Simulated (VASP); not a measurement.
# Zn12HIO12 in VASP: single point with PBE+D3(BJ)

Aim: the single point of Zn12HIO12 with PBE+D3(BJ).

Program: VASP 6.6.1. These are calculated values, not measurements. Logs are shortened: lines on timing, memory, paths and dates and some standing lists are left out, and cuts for length are marked.

## Step 1: The cell of the first run

The cell holds a slab with vacuum, 26 atoms: a = 6.509 Å, b = 5.256 Å, c = 24.577 Å, α = 90.00°, β = 90.00°, γ = 90.00°.

## Step 2: Single point, PBE+D3(BJ)

INCAR

```
  ALGO = Normal
  DIPOL = 0.5 0.5 0.478
  EDIFF = 1E-6
  ENCUT = 520
  GGA = PE
  GGA_COMPAT = False
  IDIPOL = 3
  ISIF = 2
  ISMEAR = 0
  IVDW = 12
  LASPH = True
  LCHARG = False
  LDIPOL = True
  LREAL = False
  LWAVE = False
  NBANDS = 131
  NELM = 120
  NELMDL = -8
  PREC = Accurate
  SIGMA = 0.05
```

KPOINTS

```
k-points
0
Gamma
  3 3 1
```

POSCAR

```
Zn12HIO12
1.0
    6.5094894534      0.0000000000      0.0000000000
    0.0000000000      5.2564237873      0.0000000000
    0.0000000000      0.0000000000     24.5769471044
Zn O I H
12 12 1 1
Direct
    0.5000000000      0.9983827816      0.3255082889
    0.0000000000      0.9983827816      0.3255082889
    0.7500000000      0.4983827816      0.3637377675
    0.2500000000      0.4983827816      0.3637377675
    0.7500000000      0.9983827816      0.4401967246
    0.2500000000      0.9983827816      0.4401967246
    0.0002844790      0.4948233430      0.4758087378
    0.4997306899      0.4948393751      0.4758406949
   -0.0009089646      0.9972073041      0.5580340188
    0.5007276703      0.9973358586      0.5581350853
    0.2501113086      0.4709085524      0.5820599352
    0.7502325945      0.4595564860      0.5794930242
    0.5000000000      0.6195172184      0.3255082889
    0.0000000000      0.6195172184      0.3255082889
    0.7500000000      0.1195172184      0.3637377675
    0.2500000000      0.1195172184      0.3637377675
    0.7500000000      0.6195172184      0.4401967246
    0.2500000000      0.6195172184      0.4401967246
   -0.0000883934      0.1172554835      0.4778867965
    0.5000612023      0.1172667765      0.4779167590
   -0.0008844885      0.6189081363      0.5541606854
    0.5010218706      0.6188758767      0.5542748306
    0.2498591379      0.1118214997      0.5921725029
    0.7499810031      0.1112927734      0.5933628585
    0.2402781125      0.3989750171      0.6975878010
    0.2362691114      0.6464563600      0.7385092698
```

Potentials or basis: VASP PAW PBE potentials, release 64 (Zn, O, I, H).

Started as:

```sh
$ cat potpaw_PBE.64/Zn/POTCAR potpaw_PBE.64/O/POTCAR potpaw_PBE.64/I/POTCAR potpaw_PBE.64/H/POTCAR > POTCAR
$ mpirun -np 1 vasp_std > vasp.out
```

OUTCAR:

```text
EDIFF = 1E-6
   ENCUT = 520
   GGA = PE
   ISIF = 2
   ISMEAR = 0
   IVDW = 12
   LASPH = True
   LREAL = False
   NELM = 120
   NELMDL = -8
   PREC = Accurate
 IVDW          = 12

 ion  position               nearest neighbor table
   1  0.500  0.998  0.326-  15 1.98  16 1.98  13 1.99
   2  0.000  0.998  0.326-  15 1.98  16 1.98  14 1.99
   3  0.750  0.498  0.364-  17 1.98  14 1.98  13 1.98  15 1.99
   4  0.250  0.498  0.364-  18 1.98  14 1.98  13 1.98  16 1.99
   5  0.750  0.998  0.440-  19 1.97  20 1.97  15 1.98  17 1.99
   6  0.250  0.998  0.440-  19 1.97  20 1.97  16 1.98  18 1.99
   7  0.000  0.495  0.476-  18 1.96  17 1.96  19 1.99  21 2.03  12 3.03
   8  0.500  0.495  0.476-  18 1.96  17 1.96  20 1.99  22 2.03  12 3.03
   9  0.999  0.997  0.558-  23 1.93  24 1.93  21 1.99  19 2.07  12 2.97  11 3.04
  10  0.501  0.997  0.558-  23 1.93  24 1.93  22 1.99  20 2.07  12 2.97  11 3.03
  11  0.250  0.471  0.582-  23 1.90  22 1.93  21 1.94  25 2.87  10 3.03   9 3.04
  12  0.750  0.460  0.579-  24 1.86  21 1.93  22 1.93   9 2.97  10 2.97   7 3.03   8 3.03
  13  0.500  0.620  0.326-   3 1.98   4 1.98   1 1.99
  14  0.000  0.620  0.326-   3 1.98   4 1.98   2 1.99
  15  0.750  0.120  0.364-   5 1.98   2 1.98   1 1.98   3 1.99
  16  0.250  0.120  0.364-   6 1.98   2 1.98   1 1.98   4 1.99
  17  0.750  0.620  0.440-   7 1.96   8 1.96   3 1.98   5 1.99
  18  0.250  0.620  0.440-   7 1.96   8 1.96   4 1.98   6 1.99
  19  1.000  0.117  0.478-   5 1.97   6 1.97   7 1.99   9 2.07
  20  0.500  0.117  0.478-   5 1.97   6 1.97   8 1.99  10 2.07
  21  0.999  0.619  0.554-  12 1.93  11 1.94   9 1.99   7 2.03
  22  0.501  0.619  0.554-  12 1.93  11 1.93  10 1.99   8 2.03
  23  0.250  0.112  0.592-  11 1.90  10 1.93   9 1.93
  24  0.750  0.111  0.593-  12 1.86  10 1.93   9 1.93
  25  0.240  0.399  0.698-  26 1.64  11 2.87
  26  0.236  0.646  0.739-  25 1.64

  LATTYP: Found a simple orthorhombic cell.
 ALAT       =     5.2564237873
 B/A-ratio  =     1.2383874887
 C/A-ratio  =     4.6756022914

  Lattice vectors:

 A1 = (   0.0000000000,  -5.2564237873,   0.0000000000)
 A2 = (   6.5094894534,   0.0000000000,   0.0000000000)
 A3 = (   0.0000000000,   0.0000000000,  24.5769471044)

Analysis of symmetry for initial positions (statically):
=====================================================================
 Subroutine PRICEL returns:
 Original cell was already a primitive cell.

 Routine SETGRP: Setting up the symmetry group for a
 simple orthorhombic supercell.

 Subroutine GETGRP returns: Found  1 space group operations
 (whereof  1 operations were pure point group operations)
 out of a pool of  8 trial point group operations.

The static configuration has the point symmetry C_1 .

Analysis of symmetry for dynamics (positions and initial velocities):
=====================================================================
 Subroutine PRICEL returns:
 Original cell was already a primitive cell.

 Routine SETGRP: Setting up the symmetry group for a
 simple orthorhombic supercell.

 Subroutine GETGRP returns: Found  1 space group operations
 (whereof  1 operations were pure point group operations)
 out of a pool of  8 trial point group operations.

The dynamic configuration has the point symmetry C_1 .

 Subroutine INISYM returns: Found  1 space group operations
 (whereof  1 operations are pure point group operations),
 and found     1 'primitive' translations

----------------------------------------------------------------------------------------

                                     Primitive cell

  volume of cell :     840.9404

  direct lattice vectors                    reciprocal lattice vectors
     6.509489453  0.000000000  0.000000000     0.153621879  0.000000000  0.000000000
     0.000000000  5.256423787  0.000000000     0.000000000  0.190243413  0.000000000
     0.000000000  0.000000000 24.576947104     0.000000000  0.000000000  0.040688536

  length of vectors
     6.509489453  5.256423787 24.576947104     0.153621879  0.190243413  0.040688536

  position of ions in fractional coordinates (direct lattice)
     0.500000000  0.998382782  0.325508289
     0.000000000  0.998382782  0.325508289
     0.750000000  0.498382782  0.363737767
     0.250000000  0.498382782  0.363737767
     0.750000000  0.998382782  0.440196725
     0.250000000  0.998382782  0.440196725
[... 18 lines left out ...]
     0.240278113  0.398975017  0.697587801
     0.236269111  0.646456360  0.738509270

  ion indices of the primitive-cell ions
   primitive index   ion index
                 1           1
                 2           2
                 3           3
                 4           4
                 5           5
                 6           6
[... 18 lines left out ...]
                25          25
                26          26

----------------------------------------------------------------------------------------

 KPOINTS: k-points

Automatic generation of k-mesh.
 Grid dimensions read from file:
 generate k-points for:    3    3    1

 Generating k-lattice:

  Cartesian coordinates                     Fractional coordinates (reciprocal lattice)
     0.051207293  0.000000000  0.000000000     0.333333333  0.000000000  0.000000000
     0.000000000  0.063414471  0.000000000     0.000000000  0.333333333  0.000000000
     0.000000000  0.000000000  0.040688536     0.000000000  0.000000000  1.000000000

  Length of vectors
     0.051207293  0.063414471  0.040688536

  Shift w.r.t. Gamma in fractional coordinates (k-lattice)
     0.000000000  0.000000000  0.000000000

 Subroutine IBZKPT returns following result:
 ===========================================

 Found      5 irreducible k-points:

 Following reciprocal coordinates:
            Coordinates               Weight
  0.000000  0.000000  0.000000      1.000000
  0.333333  0.000000  0.000000      2.000000
  0.000000  0.333333  0.000000      2.000000
  0.333333  0.333333  0.000000      2.000000
 -0.333333  0.333333  0.000000      2.000000
   k-points           NKPTS =      5   k-points in BZ     NKDIM =      5   number of bands    NBANDS=    131
   number of dos      NEDOS =    301   number of ions     NIONS =     26
   total plane-waves  NPLWV = 368640
   dimension x,y,z NGX =    48 NGY =   40 NGZ =  192
   dimension x,y,z NGXF=    96 NGYF=   80 NGZF=  384
   ions per type =              12  12   1   1
   NGX,Y,Z   is equivalent  to a cutoff of  12.26, 12.65, 12.99 a.u.
   NGXF,Y,Z  is equivalent  to a cutoff of  24.52, 25.30, 25.97 a.u.
 SYSTEM =  unknown system
   PREC   = accura    normal or accurate (medium, high low for compatibility)
   ISTART =      0    job   : 0-new  1-cont  2-samecut
   ICHARG =      2    charge: 1-file 2-atom 10-const
   ISPIN  =      1    spin polarized calculation?
   LNONCOLLINEAR =      F non collinear calculations
   LSORBIT =      F    spin-orbit coupling
   LASPH  =      T    aspherical Exc in radial PAW
   ENCUT  =  520.0 eV  38.22 Ry    6.18 a.u.  12.10  9.77 45.70*2*pi/ulx,y,z
   NELM   =    120;   NELMIN=  2; NELMDL= -8     # of ELM steps
   EDIFF  = 0.1E-05   stopping-criterion for ELM
   LREAL  =      F    real-space projection
   EDIFFG = 0.1E-04   stopping-criterion for IOM
   NSW    =      0    number of steps for IOM
   IBRION =     -1    ionic relax: 0-MD 1-quasi-New 2-CG
   NFREE  =      0    steps in history (QN), initial steepest desc. (CG)
   ISIF   =      2    stress and relaxation
   ISYM   =      2    0-nonsym 1-usesym 2-fastsym
   POTIM  = 0.5000    time-step for ionic-motion
   TEBEG  =    0.0;   TEEND  =   0.0 temperature during run
   PSTRESS=    0.0 pullay stress
   NELECT =     224.0000    total number of electrons
   NUPDOWN=      -1.0000    fix difference up-down
   EMIN   =  10.00;   EMAX   =-10.00  energy-range for DOS
   EFERMI =   0.00;   METHOD = LEGACY
   ISMEAR =     0;   SIGMA  =   0.05  broadening in eV -4-tet -1-fermi 0-gaus
   EFERMI_NEDOS =   21; number of points for ismear=-14 and -15
   IALGO  =     38    algorithm
   IMIX   =      4    mixing-type and parameters
     AMIX     =   0.40;   BMIX     =  1.00
     AMIX_MAG =   1.60;   BMIX_MAG =  1.00
  volume/ion in A,a.u.               =      32.34       218.27
  Fermi-wavevector in a.u.,A,eV,Ry     =   1.053341  1.990526 15.096042  1.109528
  Thomas-Fermi vector in A             =   2.188459
   LORBIT       =      0    0 simple, 1 ext, 2 COOP (PROOUT), +10 PAW based schemes
   GGA     = PE    functional components
   LHFCALC =     F    Hartree Fock is set to
   AEXX    =    0.0000 exact exchange contribution
   IVDW    =    12    specifies the selected vdW correction
   LEPSILON=     F    determine dielectric tensor
   LRPA    =     F    only Hartree local field effects (RPA)
 non-spin polarized calculation
 Gauss-broadening in eV      SIGMA  =   0.05
  energy-cutoff  :      520.00
  volume of cell :      840.94
 maximum number of plane-waves:     22676
   NGX = 25   NGY = 19   NGZ = 91

 dipolmoment           0.000000      0.000000      0.001365 electrons x Angstroem

 number of electron     224.0000016 magnetization

 dipolmoment           0.000000      0.000000     -0.062820 electrons x Angstroem

 Free energy of the ion-electron system (eV)
  ---------------------------------------------------
  ext. energy  EPLUGINS =         0.00000000
  ---------------------------------------------------
  free energy    TOTEN  =      -107.68896247 eV

  energy without entropy =     -107.68896247  energy(sigma->0) =     -107.68896247

 E-fermi :  -2.1750     XC(G=0):  -4.8350

 val. band max:       -2.3929923982   @ k =   0.0000   0.0000   0.0000
 cond. band min:      -1.6705568963   @ k =   0.0000   0.0000   0.0000
 fundamental gap:      0.7224355018
 Fermi energy:        -2.1749745426

 k-point     1 :       0.0000    0.0000    0.0000
  band No.  band energies     occupation
      1     -20.6824      2.00000
      2     -20.5211      2.00000
      3     -20.2965      2.00000
      4     -20.2615      2.00000
      5     -20.1741      2.00000
      6     -19.9167      2.00000
[... 624 lines left out ...]
    123       3.2891      0.00000
    124       3.3446      0.00000
 [bands above 124 left out]

------------------------ aborting loop because EDIFF is reached ----------------------------------------

 vacuum level on the upper side and lower side of the slab       (xc-potential included)        -0.348        -0.032

 Edisp (eV)   -4.38060

 E8    (eV) :    -1.7092

  FORCE on cell =-STRESS in cart. coord.  units (eV):
  Direction    XX          YY          ZZ          XY          YZ          ZX
  --------------------------------------------------------------------------------------
  -------------------------------------------------------------------------------------
  Total       3.22382    -0.97971     0.74792     0.00966     0.75828     0.00346
  in kB       6.14208    -1.86657     1.42495     0.01840     1.44469     0.00659
  external pressure =        1.90 kB  Pullay stress =        0.00 kB

 VOLUME and BASIS-vectors are now :
 -----------------------------------------------------------------------------
  energy-cutoff  :      520.00
  volume of cell :      840.94
      direct lattice vectors                 reciprocal lattice vectors
     6.509489453  0.000000000  0.000000000     0.153621879  0.000000000  0.000000000
     0.000000000  5.256423787  0.000000000     0.000000000  0.190243413  0.000000000
     0.000000000  0.000000000 24.576947104     0.000000000  0.000000000  0.040688536

 POSITION                                       TOTAL-FORCE (eV/Angst)
 -----------------------------------------------------------------------------------
      3.25474      5.24792      8.00000         0.001778     -1.328047      1.078489
      0.00000      5.24792      8.00000        -0.001752     -1.327945      1.078595
      4.88212      2.61971      8.93956        -0.000424      0.672726     -0.849773
      1.62737      2.61971      8.93956         0.000462      0.671960     -0.860238
      4.88212      5.24792     10.81869        -0.003520     -0.175020      0.298931
      1.62737      5.24792     10.81869         0.002065     -0.163927      0.312774
[... 18 lines left out ...]
      1.56409      2.09718     17.14458         0.001674     -0.005613     -0.000546
      1.53799      3.39805     18.15030         0.000066      0.001395      0.000996
 -----------------------------------------------------------------------------------
    total drift:                               -0.000090      0.007263      0.000456

  FREE ENERGIE OF THE ION-ELECTRON SYSTEM (eV)
  ---------------------------------------------------
  free  energy   TOTEN  =      -112.0695644449 eV

  energy  without entropy=     -112.0695644449  energy(sigma->0) =     -112.06956444

 vacuum level on the upper side and lower side of the slab         2.198         2.521
```

It took 86 min on 1 thread of Intel Xeon 8259CL, shared host; peak memory 1 GiB.

What came out:

```yaml
Free_energy: -112.0696 eV
Largest_force: 1.711 eV/Å
Band_gap_on_the_k_mesh: 0.72 eV
Dispersion_energy_per_atom: -0.168 eV
```

Forces in eV/Å, atoms in the order of the input:
```
Zn   0.002 -1.328  1.078
Zn  -0.002 -1.328  1.079
Zn   0.000  0.673 -0.850
Zn   0.000  0.672 -0.860
Zn  -0.004 -0.175  0.299
Zn   0.002 -0.164  0.313
Zn   0.000 -0.002  0.016
Zn   0.000  0.000  0.018
Zn   0.003 -0.006 -0.024
Zn   0.001 -0.011 -0.029
Zn  -0.003  0.036  0.043
Zn  -0.002  0.050  0.031
O   -0.002  0.683  0.075
O    0.002  0.683  0.076
O    0.000  0.082 -0.964
O    0.000  0.082 -0.958
O   -0.004  0.060  0.228
O    0.004  0.070  0.227
O    0.000 -0.009  0.028
O    0.001 -0.011  0.030
O    0.003  0.031 -0.010
O    0.000  0.032 -0.011
O   -0.005 -0.045  0.079
O    0.003 -0.068  0.087
I    0.002 -0.006 -0.001
H    0.000  0.001  0.001
```

Caveat: spin-orbit coupling is left out, which moves the levels of the heavy elements.
